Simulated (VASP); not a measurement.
# Ti4C3 (R-3m) in VASP: relaxation of shape and atoms at fixed volume with PBE

Aim: the relaxation of shape and atoms at fixed volume of Ti4C3 with PBE.

Program: VASP 6.6.1. These are calculated values, not measurements. Logs are shortened: lines on timing, memory, paths and dates and some standing lists are left out, and cuts for length are marked.

### Step 1. The cell of the first run

Symmetry: R-3m, No. 166, trigonal system. Conventional cell: a = 3.063 Å, b = 3.063 Å, c = 29.039 Å, α = 90.00°, β = 90.00°, γ = 120.00°. Ti (site symmetry 3m) has 3 C at 2.05 Å within 2.7 Å. Ti (site symmetry 3m) has 6 C at 2.13 to 2.22 Å within 2.8 Å. Within 2.7 Å of C (site symmetry 3m) lie 6 Ti at 2.05 to 2.22 Å. Within 2.8 Å of C (site symmetry -3m) lie 6 Ti at 2.13 Å.

### Step 2. Relaxation of shape and atoms at fixed volume, PBE (11.24 Å³/atom)

INCAR reads:

```
ALGO = Normal ; EDIFF = 1E-6
EDIFFG = -0.01 ; ENCUT = 600
GGA = PE ; IBRION = 2
ISIF = 4 ; ISMEAR = 0
LASPH = T ; LCHARG = F
LREAL = F ; LWAVE = F
NELM = 60 ; NSW = 50
PREC = Accurate ; SIGMA = 0.1
```

KPOINTS reads:

```
k-points
0
Gamma
  12 12 12
```

POSCAR reads:

```
Ti4C3
1.0
    1.5316798473      0.8843157721      9.6795581383
   -1.5316798473      0.8843157721      9.6795581383
    0.0000000000     -1.7686315443      9.6795581383
Ti C
4 3
Direct
    0.1222020319      0.1222020319      0.1222020319
    0.6260511820      0.6260511820      0.6260511820
    0.8777979681      0.8777979681      0.8777979681
    0.3739488180      0.3739488180      0.3739488180
    0.7532290280      0.7532290280      0.7532290280
    0.0000000000      0.0000000000      0.0000000000
    0.2467709720      0.2467709720      0.2467709720
```

Potentials or basis: VASP PAW PBE potentials, release 64 (Ti_sv, C).

On the command line:

```sh
$ cat potpaw_PBE.64/Ti_sv/POTCAR potpaw_PBE.64/C/POTCAR > POTCAR
$ mpirun -np 1 vasp_std > vasp.out
```

OUTCAR:

```text
EDIFF = 1E-6
   EDIFFG = -0.01
   ENCUT = 600
   GGA = PE
   IBRION = 2
   ISIF = 4
   ISMEAR = 0
   LASPH = T
   LREAL = F
   NELM = 60
   NSW = 50
   PREC = Accurate

 ion  position               nearest neighbor table
   1  0.122  0.122  0.122-   5 2.05   5 2.05   5 2.05
   2  0.626  0.626  0.626-   6 2.13   6 2.13   6 2.13   7 2.22   7 2.22   7 2.22
   3  0.878  0.878  0.878-   7 2.05   7 2.05   7 2.05
   4  0.374  0.374  0.374-   6 2.13   6 2.13   6 2.13   5 2.22   5 2.22   5 2.22
   5  0.753  0.753  0.753-   1 2.05   1 2.05   1 2.05   4 2.22   4 2.22   4 2.22
   6  0.000  0.000  0.000-   2 2.13   4 2.13   2 2.13   2 2.13   4 2.13   4 2.13
   7  0.247  0.247  0.247-   3 2.05   3 2.05   3 2.05   2 2.22   2 2.22   2 2.22

  LATTYP: Found a trigonal (rhomboedric) cell.
 ALAT       =     9.8398121574
 COS(alpha) =     0.9515389994

  Lattice vectors:

 A1 = (   1.5316798473,   0.8843157721,   9.6795581383)
 A2 = (  -1.5316798473,   0.8843157721,   9.6795581383)
 A3 = (   0.0000000000,  -1.7686315443,   9.6795581383)

Analysis of symmetry for initial positions (statically):
=====================================================================
 Subroutine PRICEL returns:
 Original cell was already a primitive cell.

 Routine SETGRP: Setting up the symmetry group for a
 trigonal (rhombohedral) supercell.

 Subroutine GETGRP returns: Found 12 space group operations
 (whereof 12 operations were pure point group operations)
 out of a pool of 12 trial point group operations.

The static configuration has the point symmetry D_3d.

Analysis of symmetry for dynamics (positions and initial velocities):
=====================================================================
 Subroutine PRICEL returns:
 Original cell was already a primitive cell.

 Routine SETGRP: Setting up the symmetry group for a
 trigonal (rhombohedral) supercell.

 Subroutine GETGRP returns: Found 12 space group operations
 (whereof 12 operations were pure point group operations)
 out of a pool of 12 trial point group operations.

The dynamic configuration has the point symmetry D_3d.

 Subroutine INISYM returns: Found 12 space group operations
 (whereof 12 operations are pure point group operations),
 and found     1 'primitive' translations

----------------------------------------------------------------------------------------

                                     Primitive cell

  volume of cell :      78.6651

  direct lattice vectors                    reciprocal lattice vectors
     1.531679847  0.884315772  9.679558138     0.326438975  0.188469630  0.034436834
    -1.531679847  0.884315772  9.679558138    -0.326438975  0.188469630  0.034436834
     0.000000000 -1.768631544  9.679558138     0.000000000 -0.376939261  0.034436834

  length of vectors
     9.839812157  9.839812157  9.839812157     0.378509051  0.378509051  0.378509051

  position of ions in fractional coordinates (direct lattice)
     0.122202032  0.122202032  0.122202032
     0.626051182  0.626051182  0.626051182
     0.877797968  0.877797968  0.877797968
     0.373948818  0.373948818  0.373948818
     0.753229028  0.753229028  0.753229028
     0.000000000  0.000000000  0.000000000
     0.246770972  0.246770972  0.246770972

  ion indices of the primitive-cell ions
   primitive index   ion index
                 1           1
                 2           2
                 3           3
                 4           4
                 5           5
                 6           6
                 7           7

----------------------------------------------------------------------------------------

 KPOINTS: k-points

Automatic generation of k-mesh.
 Grid dimensions read from file:
 generate k-points for:   12   12   12

 Generating k-lattice:

  Cartesian coordinates                     Fractional coordinates (reciprocal lattice)
     0.027203248  0.015705803  0.002869736     0.083333333  0.000000000  0.000000000
    -0.027203248  0.015705803  0.002869736     0.000000000  0.083333333  0.000000000
     0.000000000 -0.031411605  0.002869736     0.000000000  0.000000000  0.083333333

  Length of vectors
     0.031542421  0.031542421  0.031542421

  Shift w.r.t. Gamma in fractional coordinates (k-lattice)
     0.000000000  0.000000000  0.000000000

 Subroutine IBZKPT returns following result:
 ===========================================

 Found    189 irreducible k-points:

 Following reciprocal coordinates:
            Coordinates               Weight
  0.000000  0.000000  0.000000      1.000000
  0.083333 -0.000000 -0.000000      6.000000
  0.166667 -0.000000 -0.000000      6.000000
  0.250000  0.000000 -0.000000      6.000000
  0.333333 -0.000000 -0.000000      6.000000
  0.416667 -0.000000  0.000000      6.000000
[... 16 lines left out ...]
  0.500000  0.166667 -0.000000     12.000000
 -0.416667  0.166667 -0.000000     12.000000
 [... further k-points ...]
   k-points           NKPTS =    189   k-points in BZ     NKDIM =    189   number of bands    NBANDS=     36
   number of dos      NEDOS =    301   number of ions     NIONS =      7
   total plane-waves  NPLWV = 512000
   dimension x,y,z NGX =    80 NGY =   80 NGZ =   80
   dimension x,y,z NGXF=   160 NGYF=  160 NGZF=  160
   ions per type =               4   3
   NGX,Y,Z   is equivalent  to a cutoff of  13.52, 13.52, 13.52 a.u.
   NGXF,Y,Z  is equivalent  to a cutoff of  27.03, 27.03, 27.03 a.u.
 SYSTEM =  unknown system
   PREC   = accura    normal or accurate (medium, high low for compatibility)
   ISTART =      0    job   : 0-new  1-cont  2-samecut
   ICHARG =      2    charge: 1-file 2-atom 10-const
   ISPIN  =      1    spin polarized calculation?
   LNONCOLLINEAR =      F non collinear calculations
   LSORBIT =      F    spin-orbit coupling
   LASPH  =      T    aspherical Exc in radial PAW
   ENCUT  =  600.0 eV  44.10 Ry    6.64 a.u.  19.65 19.65 19.65*2*pi/ulx,y,z
   NELM   =     60;   NELMIN=  2; NELMDL= -5     # of ELM steps
   EDIFF  = 0.1E-05   stopping-criterion for ELM
   LREAL  =      F    real-space projection
   EDIFFG = -.1E-01   stopping-criterion for IOM
   NSW    =     50    number of steps for IOM
   IBRION =      2    ionic relax: 0-MD 1-quasi-New 2-CG
   NFREE  =      1    steps in history (QN), initial steepest desc. (CG)
   ISIF   =      4    stress and relaxation
   ISYM   =      2    0-nonsym 1-usesym 2-fastsym
   POTIM  = 0.5000    time-step for ionic-motion
   TEBEG  =    0.0;   TEEND  =   0.0 temperature during run
   PSTRESS=    0.0 pullay stress
   NELECT =      60.0000    total number of electrons
   NUPDOWN=      -1.0000    fix difference up-down
   EMIN   =  10.00;   EMAX   =-10.00  energy-range for DOS
   EFERMI =   0.00;   METHOD = LEGACY
   ISMEAR =     0;   SIGMA  =   0.10  broadening in eV -4-tet -1-fermi 0-gaus
   EFERMI_NEDOS =   21; number of points for ismear=-14 and -15
   IALGO  =     38    algorithm
   IMIX   =      4    mixing-type and parameters
     AMIX     =   0.40;   BMIX     =  1.00
     AMIX_MAG =   1.60;   BMIX_MAG =  1.00
  volume/ion in A,a.u.               =      11.24        75.84
  Fermi-wavevector in a.u.,A,eV,Ry     =   1.495769  2.826594 30.440654  2.237325
  Thomas-Fermi vector in A             =   2.607871
   LORBIT       =      0    0 simple, 1 ext, 2 COOP (PROOUT), +10 PAW based schemes
   GGA     = PE    functional components
   LHFCALC =     F    Hartree Fock is set to
   AEXX    =    0.0000 exact exchange contribution
   IVDW    =     0    specifies the selected vdW correction
   LEPSILON=     F    determine dielectric tensor
   LRPA    =     F    only Hartree local field effects (RPA)
 conjugate gradient relaxation of ions
 non-spin polarized calculation
 Gauss-broadening in eV      SIGMA  =   0.10
  energy-cutoff  :      600.00
  volume of cell :       78.67
 maximum number of plane-waves:      2654
   NGX = 39   NGY = 39   NGZ = 39

--------------------------------------- Ionic step        1  -------------------------------------------

 number of electron      59.9999996 magnetization

 Free energy of the ion-electron system (eV)
  ---------------------------------------------------
  ext. energy  EPLUGINS =         0.00000000
  ---------------------------------------------------
  free energy    TOTEN  =       -64.26717682 eV

  energy without entropy =      -64.25105980  energy(sigma->0) =      -64.25911831

------------------------ aborting loop because EDIFF is reached ----------------------------------------

  FORCE on cell =-STRESS in cart. coord.  units (eV):
  Direction    XX          YY          ZZ          XY          YZ          ZX
  --------------------------------------------------------------------------------------
  -------------------------------------------------------------------------------------
  Total        3.5208277      3.5208277      3.2706298      0.0000000     -0.0000000      0.0000000
  in kB       71.7089225     71.7089225     66.6131277      0.0000000     -0.0000000      0.0000000
  external PRESSURE =      70.0103242 kB  Pullay stress =       0.0000000 kB
[... 190 lines left out ...]
  energy  without entropy=      -64.2627091428  energy(sigma->0) =      -64.27046056

--------------------------------------- Ionic step        6  -------------------------------------------

 number of electron      60.0000000 magnetization

 Free energy of the ion-electron system (eV)
  ---------------------------------------------------
  ext. energy  EPLUGINS =         0.00000000
  ---------------------------------------------------
  free energy    TOTEN  =       -64.27931258 eV

  energy without entropy =      -64.26393474  energy(sigma->0) =      -64.27162366

 E-fermi :   9.2577     XC(G=0): -12.3567

 val. band max:        9.2522464942   @ k =  -0.1667   0.4167   0.0833
 cond. band min:       9.2621163396   @ k =  -0.3333   0.2500  -0.0000
 fundamental gap:      0.0098698454
 Fermi energy:         9.2576994355

 k-point     1 :       0.0000    0.0000    0.0000
  band No.  band energies     occupation
      1     -47.5274      2.00000
      2     -47.4958      2.00000
      3     -47.3645      2.00000
      4     -47.3105      2.00000
      5     -24.0464      2.00000
      6     -23.8205      2.00000
[... 925 lines left out ...]
     35      11.8666      0.00000
     36      11.9876      0.00000

 [... further k-points ...]
[... 5 lines left out ...]
  --------------------------------------------------------------------------------------
  -------------------------------------------------------------------------------------
  Total        2.7177583      2.7177583      2.6685260      0.0000000     -0.0000000      0.0000000
  in kB       55.3527582     55.3527582     54.3500400      0.0000000     -0.0000000      0.0000000
  external PRESSURE =      55.0185188 kB  Pullay stress =       0.0000000 kB
[... 22 lines left out ...]
  FREE ENERGIE OF THE ION-ELECTRON SYSTEM (eV)
  ---------------------------------------------------
  free  energy   TOTEN  =       -64.2793125820 eV

  energy  without entropy=      -64.2639347432  energy(sigma->0) =      -64.27162366

 reached required accuracy - stopping structural energy minimisation
```

Run time: 3.5 h. Hardware: 1 thread of Intel Xeon 6975P-C (Granite Rapids), shared host; peak memory 1.4 GiB.

Results:

| Item | Value |
| --- | --- |
| Free energy | -64.2793 eV |
| Energy gained by relaxing | 1.7 meV/atom |
| Ionic steps | 6 |
| Pressure after relaxing | 5.5 GPa |
| Largest force after relaxing | 0.009 eV/Å |
| Band gap on the k mesh | zero (bands 30 and 31 overlap by 0.66 eV) |

Forces on the atoms (eV/Å):
```
Ti   0.000  0.000 -0.006
Ti   0.000  0.000 -0.009
Ti   0.000  0.000  0.006
Ti   0.000  0.000  0.009
C    0.000  0.000 -0.005
C    0.000  0.000  0.000
C    0.000  0.000  0.005
```

The path:
```tsv
step	energy change (eV)	largest force (eV/Å)	pressure (GPa)	volume (Å³)
1	0.0000	0.3778	7.00	78.67
2	-0.0084	0.1053	6.06	78.67
3	-0.0085	0.1289	5.96	78.67
4	-0.0106	0.1036	5.77	78.67
5	-0.0110	0.1039	5.65	78.67
6	-0.0121	0.0094	5.50	78.67
```

Final structure:
```cif
data_structure
_symmetry_space_group_name_H-M 'P 1'
_symmetry_Int_Tables_number 1
_cell_length_a 9.8075
_cell_length_b 9.8075
_cell_length_c 9.8075
_cell_angle_alpha 18.001
_cell_angle_beta 18.001
_cell_angle_gamma 18.001
_cell_volume 78.67
loop_
_atom_site_label
_atom_site_type_symbol
_atom_site_fract_x
_atom_site_fract_y
_atom_site_fract_z
_atom_site_occupancy
Ti1 Ti 0.12333 0.12333 0.12333 1
Ti2 Ti 0.62566 0.62566 0.62566 1
Ti3 Ti 0.87667 0.87667 0.87667 1
Ti4 Ti 0.37434 0.37434 0.37434 1
C1 C 0.75366 0.75366 0.75366 1
C2 C 0.00000 0.00000 0.00000 1
C3 C 0.24634 0.24634 0.24634 1
```
